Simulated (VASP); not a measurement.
A run of VASP 6.6.1:

The input INCAR:

```
SYSTEM = MgS
PREC     = Accurate       ! precision mode
ENCUT    = 520            ! plane-wave cutoff, eV
EDIFF    = 1E-7           ! SCF threshold, eV
ISMEAR   = 0              ! smearing method
SIGMA    = 0.02           ! smearing width, eV
LREAL    = .False.        ! projectors in reciprocal space
LASPH    = .True.         ! aspherical terms in the spheres
NELM     = 100            ! most SCF steps
ALGO     = Normal         ! electronic algorithm
ISIF     = 2              ! what is computed and relaxed
LWAVE    = .False.        ! write WAVECAR
LCHARG   = .False.        ! write CHGCAR
LDIPOL   = .True.       
IDIPOL   = 3            
DIPOL    = 0.5 0.5 0.287
GGA      = PE             ! functional
IVDW     = 12             ! dispersion correction
NBANDS   = 16             ! bands
```

File KPOINTS:

```
Automatic mesh
0
Gamma
  6 6 1
  0 0 0
```

Contents of POSCAR:

```
MgS
1.0
    3.5565471060      0.0000000000      0.0000000000
    0.0000000000      3.5565471060      0.0000000000
    0.0000000000      0.0000000000     31.3600000000
Mg S
2 2
Direct
    0.0000000000      0.0000000000      0.2514178247
    0.5000000000      0.5000000000      0.3225617671
    0.5000000000      0.5000000000      0.2411176462
    0.0000000000      0.0000000000      0.3328619456
```

Potentials or basis: VASP PAW PBE potentials, release 64 (Mg, S).

Run with:

```bash
$ cat potpaw_PBE.64/Mg/POTCAR potpaw_PBE.64/S/POTCAR > POTCAR
$ mpirun -np 1 vasp_std > vasp.out
```

Hardware: 1 thread of Intel Xeon 8259CL (shared host).

Problem. Estimate the wall time of this run.

Solution. Wall time 3.6 min on 1 thread of Intel Xeon 8259CL (shared host), peak memory 0.44 GiB. Counts: scf iterations 26, k points 10.
